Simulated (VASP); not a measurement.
**SiTe: single point with PBE**

Crystal: SiTe.

```xyz
2
Lattice="-0.0559 2.9069 2.8757 2.8157 -0.0389 2.8587 2.8468 2.9209 -0.0699" Properties=species:S:1:pos:R:3 pbc="T T T"
Si    2.8339    2.8320    5.5617
Te    1.4832    1.4942    1.5039
```

* Program: VASP 6.6.1
* Task: single point
* Functional: PBE
* Potentials or basis: VASP PAW PBE potentials, release 64 (Si, Te)
* Cutoff: 400 eV
* k mesh: 5 × 5 × 5, shifted
* Occupations: fermi-dirac, width 0.098 eV
* Spin: collinear spin
* Starting moments: [0.5, 0.5] μB
* Dipole correction: no
* k mesh for the DOS: 8 × 8 × 8
* Charge: -1
* Occupations for the DOS: tetrahedron
* Further INCAR settings: ALGO = Normal; EDIFF = 1e-06; NBANDS = 16; NELECT = 11.0

| Quantity | Value |
| --- | --- |
| Net moment | 0.00 μB per cell |
| Valence electrons inside the program's atomic spheres | Si 1.82; Te 3.70 |

Levels at points of the mesh, in eV from the Fermi level:
Spin up:
```csv
k point,band 4,band 5,band 6,band 7,band 8,band 9
"(0.00, 0.00, 0.00)",-3.06,-2.80,-0.90,-0.58,0.17,3.37
"(0.50, 0.00, 0.00)",-4.20,-2.29,0.13,1.41,4.17,5.69
"(0.00, 0.50, 0.00)",-4.18,-2.55,-0.24,1.46,3.96,6.03
"(0.50, 0.50, 0.00)",-5.86,-2.94,-1.49,5.13,5.88,6.80
"(0.00, 0.00, 0.50)",-4.08,-2.83,-0.36,1.19,3.75,6.34
"(0.50, 0.00, 0.50)",-5.83,-2.56,-1.84,5.62,5.80,6.99
"(0.00, 0.50, 0.50)",-6.10,-2.49,-2.26,5.56,5.80,6.77
"(0.50, 0.50, 0.50)",-4.59,-3.36,-0.59,0.86,3.46,6.71
```
Spin down:
| k point | band 4 | band 5 | band 6 | band 7 | band 8 | band 9 |
| --- | --- | --- | --- | --- | --- | --- |
| (0.00, 0.00, 0.00) | -3.06 | -2.80 | -0.90 | -0.58 | 0.17 | 3.37 |
| (0.50, 0.00, 0.00) | -4.20 | -2.29 | 0.13 | 1.41 | 4.17 | 5.69 |
| (0.00, 0.50, 0.00) | -4.18 | -2.55 | -0.24 | 1.46 | 3.96 | 6.03 |
| (0.50, 0.50, 0.00) | -5.86 | -2.94 | -1.49 | 5.13 | 5.88 | 6.80 |
| (0.00, 0.00, 0.50) | -4.08 | -2.83 | -0.36 | 1.19 | 3.75 | 6.34 |
| (0.50, 0.00, 0.50) | -5.83 | -2.56 | -1.84 | 5.62 | 5.80 | 6.99 |
| (0.00, 0.50, 0.50) | -6.10 | -2.49 | -2.26 | 5.56 | 5.80 | 6.77 |
| (0.50, 0.50, 0.50) | -4.59 | -3.36 | -0.59 | 0.86 | 3.46 | 6.71 |

It took 2.8 min on 1 thread of Intel(R) Xeon(R) Processor (Emerald Rapids), with other jobs on the host, peak memory 0.32 GiB.

Caveat: the k points lie up to 0.38 Å⁻¹ apart; the cell carries a net charge on a neutralising background, which shifts energy and pressure; the cell is charged against a uniform background, so pressure and absolute levels hang on convention; spin-orbit coupling is left out, which moves the levels of the heavy elements.
